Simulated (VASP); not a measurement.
# Au (Pm-3m) in VASP: single point with LDA

Aim: the single point of Au with LDA.

Program: VASP 6.6.1. These are calculated values, not measurements. Logs are shortened: lines on timing, memory, paths and dates and some standing lists are left out, and cuts for length are marked.

### Step 1. The cell of the first run

The structure is cubic, space group Pm-3m (No. 221). Conventional cell: a = 3.973 Å, b = 3.973 Å, c = 3.973 Å, α = 90.00°, β = 90.00°, γ = 90.00°. Within 3.7 Å of Au (site symmetry 4/mmm) lie 8 Au at 2.81 Å.

This isn't the form of Au at room conditions, which is fcc.

### Step 2. Single point, LDA

Contents of INCAR:

```
ALGO = Normal
EDIFF = 1E-6
ENCUT = 500
GGA = CA
GGA_COMPAT = F
ISIF = 2
ISMEAR = -1
LASPH = T
LCHARG = T
LELF = T
LREAL = F
LVHAR = T
LWAVE = F
NBANDS = 24
NELM = 120
PREC = Accurate
SIGMA = 0.1
```

Contents of KPOINTS:

```
k-points
0
Gamma
  6 6 6
```

Contents of POSCAR:

```
Au
1.0
    3.9730000000      0.0000000000      0.0000000000
    0.0000000000      3.9730000000      0.0000000000
    0.0000000000      0.0000000000      3.9730000000
Au
3
Direct
    0.0000000000      0.5000000000      0.5000000000
    0.5000000000      0.0000000000      0.5000000000
    0.5000000000      0.5000000000      0.0000000000
```

Potentials or basis: VASP PAW LDA potentials, release 64 (Au).

On the command line:

```console
$ cat potpaw_LDA.64/Au/POTCAR > POTCAR
$ mpirun -np 1 vasp_std > vasp.out
```

OUTCAR:

```text
EDIFF = 1E-6
   ENCUT = 500
   GGA = CA
   ISIF = 2
   ISMEAR = -1
   LASPH = T
   LREAL = F
   NELM = 120
   PREC = Accurate

 ion  position               nearest neighbor table
   1  0.000  0.500  0.500-   2 2.81   3 2.81   3 2.81   2 2.81   2 2.81   3 2.81   3 2.81   2 2.81

   2  0.500  0.000  0.500-   1 2.81   3 2.81   3 2.81   1 2.81   3 2.81   3 2.81   1 2.81   1 2.81

   3  0.500  0.500  0.000-   1 2.81   2 2.81   1 2.81   2 2.81   2 2.81   2 2.81   1 2.81   1 2.81

  LATTYP: Found a simple cubic cell.
 ALAT       =     3.9730000000

  Lattice vectors:

 A1 = (   3.9730000000,   0.0000000000,   0.0000000000)
 A2 = (   0.0000000000,   3.9730000000,   0.0000000000)
 A3 = (   0.0000000000,   0.0000000000,   3.9730000000)

Analysis of symmetry for initial positions (statically):
=====================================================================
 Subroutine PRICEL returns:
 Original cell was already a primitive cell.

 Routine SETGRP: Setting up the symmetry group for a
 simple cubic supercell.

 Subroutine GETGRP returns: Found 48 space group operations
 (whereof 48 operations were pure point group operations)
 out of a pool of 48 trial point group operations.

The static configuration has the point symmetry O_h .

Analysis of symmetry for dynamics (positions and initial velocities):
=====================================================================
 Subroutine PRICEL returns:
 Original cell was already a primitive cell.

 Routine SETGRP: Setting up the symmetry group for a
 simple cubic supercell.

 Subroutine GETGRP returns: Found 48 space group operations
 (whereof 48 operations were pure point group operations)
 out of a pool of 48 trial point group operations.

The dynamic configuration has the point symmetry O_h .

 Subroutine INISYM returns: Found 48 space group operations
 (whereof 48 operations are pure point group operations),
 and found     1 'primitive' translations

----------------------------------------------------------------------------------------

                                     Primitive cell

  volume of cell :      62.7127

  direct lattice vectors                    reciprocal lattice vectors
     3.973000000  0.000000000  0.000000000     0.251698968  0.000000000  0.000000000
[... 77 lines left out ...]
   ISPIN  =      1    spin polarized calculation?
   LNONCOLLINEAR =      F non collinear calculations
   LSORBIT =      F    spin-orbit coupling
   LASPH  =      T    aspherical Exc in radial PAW
   ENCUT  =  500.0 eV  36.75 Ry    6.06 a.u.   7.24  7.24  7.24*2*pi/ulx,y,z
   NELM   =    120;   NELMIN=  2; NELMDL= -5     # of ELM steps
   EDIFF  = 0.1E-05   stopping-criterion for ELM
   LREAL  =      F    real-space projection
   EDIFFG = 0.1E-04   stopping-criterion for IOM
   NSW    =      0    number of steps for IOM
   IBRION =     -1    ionic relax: 0-MD 1-quasi-New 2-CG
   NFREE  =      0    steps in history (QN), initial steepest desc. (CG)
   ISIF   =      2    stress and relaxation
   ISYM   =      2    0-nonsym 1-usesym 2-fastsym
   POTIM  = 0.5000    time-step for ionic-motion
   TEBEG  =    0.0;   TEEND  =   0.0 temperature during run
   PSTRESS=    0.0 pullay stress
   NELECT =      33.0000    total number of electrons
   NUPDOWN=      -1.0000    fix difference up-down
   EMIN   =  10.00;   EMAX   =-10.00  energy-range for DOS
   EFERMI =   0.00;   METHOD = LEGACY
   ISMEAR =    -1;   SIGMA  =   0.10  broadening in eV -4-tet -1-fermi 0-gaus
   EFERMI_NEDOS =   21; number of points for ismear=-14 and -15
   IALGO  =     38    algorithm
   IMIX   =      4    mixing-type and parameters
     AMIX     =   0.40;   BMIX     =  1.00
     AMIX_MAG =   1.60;   BMIX_MAG =  1.00
  volume/ion in A,a.u.               =      20.90       141.07
  Fermi-wavevector in a.u.,A,eV,Ry     =   1.321684  2.497620 23.767312  1.746848
  Thomas-Fermi vector in A             =   2.451420
   LORBIT       =      0    0 simple, 1 ext, 2 COOP (PROOUT), +10 PAW based schemes
   GGA     = CA    functional components
   LHFCALC =     F    Hartree Fock is set to
   AEXX    =    0.0000 exact exchange contribution
   IVDW    =     0    specifies the selected vdW correction
   LEPSILON=     F    determine dielectric tensor
   LRPA    =     F    only Hartree local field effects (RPA)
 non-spin polarized calculation
  energy-cutoff  :      500.00
  volume of cell :       62.71
 maximum number of plane-waves:      1622
 NGX is ok and might be reduce to    30
   NGX = 15   NGY = 15   NGZ = 15

 number of electron      33.0000008 magnetization

 Free energy of the ion-electron system (eV)
  ---------------------------------------------------
  ext. energy  EPLUGINS =         0.00000000
  ---------------------------------------------------
  free energy    TOTEN  =       -12.76853153 eV

  energy without entropy =      -12.73994636  energy(sigma->0) =      -12.75423895

 E-fermi :   6.0016     XC(G=0): -11.6073

 val. band max:        5.6834232416   @ k =   0.5000   0.5000   0.5000
 cond. band min:       6.0301374161   @ k =   0.3333   0.1667   0.1667
 fundamental gap:      0.3467141746
 Fermi energy:         6.0015676268

 k-point     1 :       0.0000    0.0000    0.0000
  band No.  band energies     occupation
      1      -2.4682      2.00000
      2       0.0410      2.00000
      3       0.3364      2.00000
      4       0.3364      2.00000
      5       0.3364      2.00000
      6       0.8732      2.00000
[... 529 lines left out ...]
     23      14.5747      0.00000
     24      22.1859      0.00000

------------------------ aborting loop because EDIFF is reached ----------------------------------------

  FORCE on cell =-STRESS in cart. coord.  units (eV):
  Direction    XX          YY          ZZ          XY          YZ          ZX
  --------------------------------------------------------------------------------------
  -------------------------------------------------------------------------------------
  Total       -3.5505764     -3.5505764     -3.5505764     -0.0000000     -0.0000000      0.0000000
  in kB      -90.7097036    -90.7097036    -90.7097036     -0.0000000     -0.0000000      0.0000000
  external PRESSURE =     -90.7097036 kB  Pullay stress =       0.0000000 kB

 VOLUME and BASIS-vectors are now :
 -----------------------------------------------------------------------------
  energy-cutoff  :      500.00
  volume of cell :       62.71
      direct lattice vectors                 reciprocal lattice vectors
     3.973000000  0.000000000  0.000000000     0.251698968  0.000000000  0.000000000
     0.000000000  3.973000000  0.000000000     0.000000000  0.251698968  0.000000000
     0.000000000  0.000000000  3.973000000     0.000000000  0.000000000  0.251698968

 POSITION                                       TOTAL-FORCE (eV/Angst)
 -----------------------------------------------------------------------------------
      0.00000      1.98650      1.98650         0.000000      0.000000      0.000000
      1.98650      0.00000      1.98650         0.000000      0.000000      0.000000
      1.98650      1.98650      0.00000         0.000000      0.000000      0.000000
 -----------------------------------------------------------------------------------
    total drift:                                0.000000      0.000000     -0.000000

  FREE ENERGIE OF THE ION-ELECTRON SYSTEM (eV)
  ---------------------------------------------------
  free  energy   TOTEN  =       -12.7685315286 eV

  energy  without entropy=      -12.7399463635  energy(sigma->0) =      -12.75423895
```

OSZICAR:

```text
N       E                     dE             d eps       ncg     rms          rms(c)
DAV:   1     0.190515350587E+03    0.19052E+03   -0.15975E+04   960   0.124E+03
DAV:   2    -0.100299312336E+02   -0.20055E+03   -0.18700E+03  1072   0.279E+02
DAV:   3    -0.137749123174E+02   -0.37450E+01   -0.37154E+01  1168   0.390E+01
DAV:   4    -0.137981711576E+02   -0.23259E-01   -0.23258E-01  1096   0.320E+00
DAV:   5    -0.137985028918E+02   -0.33173E-03   -0.33173E-03  1192   0.417E-01    0.130E+01
DAV:   6    -0.128196556893E+02    0.97885E+00   -0.23886E+00  1088   0.120E+01    0.851E+00
DAV:   7    -0.127783646961E+02    0.41291E-01   -0.78885E-02  1112   0.195E+00    0.451E+00
DAV:   8    -0.127685191914E+02    0.98455E-02   -0.33659E-03  1104   0.414E-01    0.297E-01
DAV:   9    -0.127685293880E+02   -0.10197E-04   -0.47402E-05  1168   0.427E-02    0.449E-02
DAV:  10    -0.127685315448E+02   -0.21569E-05   -0.47731E-06  1144   0.165E-02    0.483E-03
DAV:  11    -0.127685315286E+02    0.16266E-07   -0.18081E-07   720   0.293E-03
   1 F= -.12768532E+02 E0= -.12754239E+02  d E =-.285852E-01
```

It took 37 s on 1 thread of Intel Xeon 8259CL, shared host; peak memory 0.16 GiB.

What came out:

* Free energy: -12.7685 eV
* Pressure: -9.1 GPa
* Band gap on the k mesh: zero (an odd number of electrons rules out a gap without spin polarisation)

Caveat: the cell stands under tension; spin-orbit coupling is left out, which moves the levels of the heavy elements.

The gap in the log of VASP goes by the Fermi energy; the results here count the filled bands.